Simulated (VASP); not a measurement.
# Fe (Im-3m) in VASP: further runs

Fe is run at these levels: r2SCAN; tasks: single point.

All numbers are computed with VASP 6.6.1; they aren't measurements. Logs are shortened: lines on timing, memory, paths and dates and some standing lists are left out, and cuts for length are marked.

### 1 The cell of the first run

Symmetry: Im-3m, No. 229, cubic system. The conventional cell has a = 2.684 Å, b = 2.684 Å, c = 2.684 Å, α = 90.00°, β = 90.00°, γ = 90.00°. Fe (site symmetry m-3m) has 14 Fe at 2.32 to 2.68 Å within 3.1 Å.

### 2 Single point, r2SCAN

Input file POSCAR:

```
Fe
1.0
   -1.3419230302      1.3419230302      1.3419230302
    1.3419230302     -1.3419230302      1.3419230302
    1.3419230302      1.3419230302     -1.3419230302
Fe
1
Direct
    0.0000000000      0.0000000000      0.0000000000
```

Input file INCAR.step1:

```
SYSTEM = Fe
PREC     = Accurate       ! precision mode
ENCUT    = 520            ! plane-wave cutoff, eV
ISMEAR   = -1             ! smearing method
SIGMA    = 0.1            ! smearing width, eV
LREAL    = .False.        ! projectors in reciprocal space
LASPH    = .True.         ! aspherical terms in the spheres
NELM     = 60             ! most SCF steps
NBANDS   = 10             ! bands
GGA      = PE             ! functional
ALGO     = Normal         ! electronic algorithm
EDIFF    = 1E-4           ! SCF threshold, eV
LWAVE    = .True.         ! write WAVECAR
LCHARG   = .False.        ! write CHGCAR
```

Input file INCAR.step2:

```
SYSTEM = Fe
PREC     = Accurate       ! precision mode
ENCUT    = 520            ! plane-wave cutoff, eV
EDIFF    = 1E-6           ! SCF threshold, eV
ISMEAR   = -1             ! smearing method
SIGMA    = 0.1            ! smearing width, eV
LREAL    = .False.        ! projectors in reciprocal space
LASPH    = .True.         ! aspherical terms in the spheres
NELM     = 60             ! most SCF steps
ALGO     = Normal         ! electronic algorithm
ISIF     = 2              ! what is computed and relaxed
LWAVE    = .False.        ! write WAVECAR
LCHARG   = .False.        ! write CHGCAR
METAGGA  = R2SCAN         ! meta-GGA
LMIXTAU  = .True.       
NBANDS   = 10             ! bands
ISTART   = 1
```

Input file KPOINTS:

```
Automatic mesh
0
Gamma
  17 17 17
  0 0 0
```

Potentials or basis: VASP PAW PBE potentials, release 64 (Fe).

On the command line:

```sh
$ cat potpaw_PBE.64/Fe/POTCAR > POTCAR
$ cp INCAR.step1 INCAR
$ mpirun -np 1 vasp_std > vasp.out
$ cp INCAR.step2 INCAR
$ mpirun -np 1 vasp_std > vasp.out
```

OUTCAR:

```text
SYSTEM = Fe
   PREC = Accurate
   ENCUT = 520
   EDIFF = 1E-6
   ISMEAR = -1
   LREAL = .False.
   LASPH = .True.
   NELM = 60
   ISIF = 2
   METAGGA = R2SCAN
   ISTART = 1

 ion  position               nearest neighbor table
   1  0.000  0.000  0.000-

  LATTYP: Found a body centered cubic cell.
 ALAT       =     2.6838460604

  Lattice vectors:

 A1 = (  -1.3419230302,   1.3419230302,   1.3419230302)
 A2 = (   1.3419230302,  -1.3419230302,   1.3419230302)
 A3 = (   1.3419230302,   1.3419230302,  -1.3419230302)

Analysis of symmetry for initial positions (statically):
=====================================================================
 Subroutine PRICEL returns:
 Original cell was already a primitive cell.

 Routine SETGRP: Setting up the symmetry group for a
 body centered cubic supercell.

 Subroutine GETGRP returns: Found 48 space group operations
 (whereof 48 operations were pure point group operations)
 out of a pool of 48 trial point group operations.

The static configuration has the point symmetry O_h .

Analysis of symmetry for dynamics (positions and initial velocities):
=====================================================================
 Subroutine PRICEL returns:
 Original cell was already a primitive cell.

 Routine SETGRP: Setting up the symmetry group for a
 body centered cubic supercell.

 Subroutine GETGRP returns: Found 48 space group operations
 (whereof 48 operations were pure point group operations)
 out of a pool of 48 trial point group operations.

The dynamic configuration has the point symmetry O_h .

 Subroutine INISYM returns: Found 48 space group operations
 (whereof 48 operations are pure point group operations),
 and found     1 'primitive' translations

----------------------------------------------------------------------------------------

                                     Primitive cell

  volume of cell :       9.6659

  direct lattice vectors                    reciprocal lattice vectors
    -1.341923030  1.341923030  1.341923030     0.000000000  0.372599612  0.372599612
     1.341923030 -1.341923030  1.341923030     0.372599612  0.000000000  0.372599612
     1.341923030  1.341923030 -1.341923030     0.372599612  0.372599612  0.000000000

  length of vectors
     2.324278868  2.324278868  2.324278868     0.526935424  0.526935424  0.526935424

  position of ions in fractional coordinates (direct lattice)
     0.000000000  0.000000000  0.000000000

  ion indices of the primitive-cell ions
   primitive index   ion index
                 1           1

----------------------------------------------------------------------------------------

 KPOINTS: Automatic mesh

Automatic generation of k-mesh.
 Grid dimensions read from file:
 generate k-points for:   17   17   17

 Generating k-lattice:

  Cartesian coordinates                     Fractional coordinates (reciprocal lattice)
     0.000000000  0.021917624  0.021917624     0.058823529  0.000000000  0.000000000
     0.021917624  0.000000000  0.021917624     0.000000000  0.058823529  0.000000000
     0.021917624  0.021917624  0.000000000     0.000000000  0.000000000  0.058823529

  Length of vectors
     0.030996201  0.030996201  0.030996201

  Shift w.r.t. Gamma in fractional coordinates (k-lattice)
     0.000000000  0.000000000  0.000000000

 Subroutine IBZKPT returns following result:
 ===========================================

 Found    165 irreducible k-points:

 Following reciprocal coordinates:
            Coordinates               Weight
  0.000000  0.000000  0.000000      1.000000
  0.058824  0.000000  0.000000     12.000000
  0.117647  0.000000  0.000000     12.000000
  0.176471  0.000000  0.000000     12.000000
  0.235294  0.000000  0.000000     12.000000
  0.294118  0.000000  0.000000     12.000000
[... 16 lines left out ...]
  0.411765  0.117647  0.000000     48.000000
  0.176471  0.176471  0.000000     24.000000
 [... further k-points ...]
   k-points           NKPTS =    165   k-points in BZ     NKDIM =    165   number of bands    NBANDS=     10
   number of dos      NEDOS =    301   number of ions     NIONS =      1
   total plane-waves  NPLWV =   5832
   dimension x,y,z NGX =    18 NGY =   18 NGZ =   18
   dimension x,y,z NGXF=    36 NGYF=   36 NGZF=   36
   ions per type =               1
   NGX,Y,Z   is equivalent  to a cutoff of  12.87, 12.87, 12.87 a.u.
   NGXF,Y,Z  is equivalent  to a cutoff of  25.75, 25.75, 25.75 a.u.
 SYSTEM =  Fe
   PREC   = accura    normal or accurate (medium, high low for compatibility)
   ISTART =      1    job   : 0-new  1-cont  2-samecut
   ICHARG =      0    charge: 1-file 2-atom 10-const
   ISPIN  =      1    spin polarized calculation?
   LNONCOLLINEAR =      F non collinear calculations
   LSORBIT =      F    spin-orbit coupling
   LASPH  =      T    aspherical Exc in radial PAW
   ENCUT  =  520.0 eV  38.22 Ry    6.18 a.u.   4.32  4.32  4.32*2*pi/ulx,y,z
   NELM   =     60;   NELMIN=  2; NELMDL=  0     # of ELM steps
   EDIFF  = 0.1E-05   stopping-criterion for ELM
   LREAL  =      F    real-space projection
   EDIFFG = 0.1E-04   stopping-criterion for IOM
   NSW    =      0    number of steps for IOM
   IBRION =     -1    ionic relax: 0-MD 1-quasi-New 2-CG
   NFREE  =      0    steps in history (QN), initial steepest desc. (CG)
   ISIF   =      2    stress and relaxation
   ISYM   =      2    0-nonsym 1-usesym 2-fastsym
   POTIM  = 0.5000    time-step for ionic-motion
   TEBEG  =    0.0;   TEEND  =   0.0 temperature during run
   PSTRESS=    0.0 pullay stress
   NELECT =       8.0000    total number of electrons
   NUPDOWN=      -1.0000    fix difference up-down
   EMIN   =  10.00;   EMAX   =-10.00  energy-range for DOS
   EFERMI =   0.00;   METHOD = LEGACY
   ISMEAR =    -1;   SIGMA  =   0.10  broadening in eV -4-tet -1-fermi 0-gaus
   EFERMI_NEDOS =   21; number of points for ismear=-14 and -15
   IALGO  =     38    algorithm
   IMIX   =      4    mixing-type and parameters
     AMIX     =   0.40;   BMIX     =  1.00
     AMIX_MAG =   1.60;   BMIX_MAG =  1.00
  volume/ion in A,a.u.               =       9.67        65.23
  Fermi-wavevector in a.u.,A,eV,Ry     =   1.537059  2.904620 32.144452  2.362551
  Thomas-Fermi vector in A             =   2.643621
   LORBIT       =      0    0 simple, 1 ext, 2 COOP (PROOUT), +10 PAW based schemes
   METAGGA = R2SCAN    functional components
   LHFCALC =     F    Hartree Fock is set to
   AEXX    =    0.0000 exact exchange contribution
   IVDW    =     0    specifies the selected vdW correction
   LEPSILON=     F    determine dielectric tensor
   LRPA    =     F    only Hartree local field effects (RPA)
 non-spin polarized calculation
  energy-cutoff  :      520.00
  volume of cell :        9.67
 maximum number of plane-waves:       267
 NGX is ok and might be reduce to    18
   NGX =  9   NGY =  9   NGZ =  9

 number of electron       8.0000008 magnetization

 Free energy of the ion-electron system (eV)
  ---------------------------------------------------
  ext. energy  EPLUGINS =         0.00000000
  ---------------------------------------------------
  free energy    TOTEN  =       -13.31821654 eV

  energy without entropy =      -13.23182048  energy(sigma->0) =      -13.27501851

 E-fermi :   7.5759     XC(G=0): -15.3878

 val. band max:        7.5730202010   @ k =   0.3529   0.1176   0.0588
 cond. band min:       7.5828086212   @ k =   0.2353   0.1176   0.1176
 fundamental gap:      0.0097884202
 Fermi energy:         7.5758971968

 k-point     1 :       0.0000    0.0000    0.0000
  band No.  band energies     occupation
      1      -2.3416      2.00000
      2       5.4202      2.00000
      3       5.4202      2.00000
      4       5.4203      2.00000
      5       7.5681      1.03893
      6       7.5681      1.03893
      7      35.2835      0.00000
      8      35.2835      0.00000
      9      35.2835      0.00000
     10      41.7620      0.00000

 k-point     2 :       0.0588    0.0000    0.0000
  band No.  band energies     occupation
      1      -2.1708      2.00000
      2       5.3639      2.00000
      3       5.4131      2.00000
      4       5.5236      2.00000
      5       7.5078      1.32795
      6       7.5726      1.01642
      7      34.3658      0.00000
      8      35.0947      0.00000
      9      35.2390      0.00000
     10      41.4012      0.00000

 k-point     3 :       0.1176    0.0000    0.0000
  band No.  band energies     occupation
      1      -1.6717      2.00000
      2       5.2046      2.00000
      3       5.3766      2.00000
      4       5.8252      2.00000
      5       7.3670      1.77973
      6       7.5877      0.94118
      7      32.2694      0.00000
      8      34.4187      0.00000
      9      35.1254      0.00000
     10      41.1196      0.00000

 k-point     4 :       0.1765    0.0000    0.0000
  band No.  band energies     occupation
      1      -0.8904      2.00000
      2       4.9688      2.00000
      3       5.2857      2.00000
      4       6.2993      1.99999
      5       7.2431      1.93076
      6       7.6165      0.79955
      7      29.6551      0.00000
      8      33.2491      0.00000
      9      34.9837      0.00000
     10      39.1425      0.00000

 k-point     5 :       0.2353    0.0000    0.0000
  band No.  band energies     occupation
      1       0.0720      2.00000
      2       4.6931      2.00000
      3       5.1857      2.00000
      4       6.9013      1.99765
      5       7.2159      1.94681
      6       7.6613      0.59733
      7      26.8183      0.00000
      8      31.8675      0.00000
      9      34.8473      0.00000
     10      37.0726      0.00000

 k-point     6 :       0.2941    0.0000    0.0000
  band No.  band energies     occupation
      1       1.0079      2.00000
      2       4.4168      2.00000
      3       5.2824      2.00000
      4       7.2843      1.89723
      5       7.5660      1.04926
      6       7.7195      0.38428
      7      23.9566      0.00000
      8      30.5440      0.00000
      9      34.7338      0.00000
     10      35.2215      0.00000
[... 183 lines left out ...]
 k-point    21 :       0.2941    0.1176   -0.0000
  band No.  band energies     occupation
      1       2.0150      2.00000
      2       4.1993      2.00000
      3       5.1978      2.00000
      4       7.2753      1.90565
      5       7.9218      0.06099
      6       9.0049      0.00000
      7      21.4666      0.00000
      8      27.0655      0.00000
      9      31.9914      0.00000
     10      36.2831      0.00000

 k-point    22 :       0.3529    0.1176    0.0000
  band No.  band energies     occupation
      1       2.2072      2.00000
      2       4.0424      2.00000
      3       5.8024      2.00000
      4       7.4075      1.68673
      5       8.0481      0.01763
      6       9.9009      0.00000
      7      19.0984      0.00000
      8      26.4005      0.00000
      9      31.0656      0.00000
     10      36.2457      0.00000

 k-point    23 :       0.4118    0.1176    0.0000
  band No.  band energies     occupation
      1       2.2226      2.00000
      2       3.9617      2.00000
      3       6.2295      2.00000
      4       7.4638      1.50829
      5       8.1846      0.00454
      6      10.6415      0.00000
      7      17.5359      0.00000
      8      26.0516      0.00000
      9      30.5805      0.00000
     10      36.2243      0.00000

 k-point    24 :       0.1765    0.1765    0.0000
  band No.  band energies     occupation
      1       1.3994      2.00000
      2       4.5067      2.00000
      3       4.6552      2.00000
      4       7.0674      1.98770
      5       7.8058      0.18237
      6       8.2295      0.00290
      7      25.3636      0.00000
      8      26.7949      0.00000
      9      33.3733      0.00000
     10      36.6292      0.00000

 [... further k-points ...]
[... 5 lines left out ...]
  --------------------------------------------------------------------------------------
  -------------------------------------------------------------------------------------
  Total        1.0667270      1.0667270      1.0667270     -0.0000000     -0.0000000     -0.0000000
  in kB      176.8157945    176.8157945    176.8157945     -0.0000000     -0.0000000     -0.0000000
  external PRESSURE =     176.8157945 kB  Pullay stress =       0.0000000 kB

 VOLUME and BASIS-vectors are now :
 -----------------------------------------------------------------------------
  energy-cutoff  :      520.00
  volume of cell :        9.67
      direct lattice vectors                 reciprocal lattice vectors
    -1.341923030  1.341923030  1.341923030     0.000000000  0.372599612  0.372599612
     1.341923030 -1.341923030  1.341923030     0.372599612  0.000000000  0.372599612
     1.341923030  1.341923030 -1.341923030     0.372599612  0.372599612  0.000000000

 POSITION                                       TOTAL-FORCE (eV/Angst)
 -----------------------------------------------------------------------------------
      0.00000      0.00000      0.00000        -0.000000      0.000000     -0.000000
 -----------------------------------------------------------------------------------
    total drift:                                0.000000      0.000000      0.000000

  FREE ENERGIE OF THE ION-ELECTRON SYSTEM (eV)
  ---------------------------------------------------
  free  energy   TOTEN  =       -13.3182165442 eV

  energy  without entropy=      -13.2318204754  energy(sigma->0) =      -13.27501851
```

Wall time 70 s (1 thread of Intel Xeon Platinum 8259CL at 2.50GHz (Skylake/Cascade Lake), shared host); peak memory 0.13 GiB.

Results:

```
Free energy            : -13.3182 eV
Pressure               : 17.7 GPa
Band gap on the k mesh : zero (band 4 reaches 8.61 eV, above the bottom of band 5 at 6.29 eV)
```

Caveat: the PAW data sets were made with another functional, which shifts forces and pressure a little; the run has no spin polarisation.

[end of part 1 of 2]
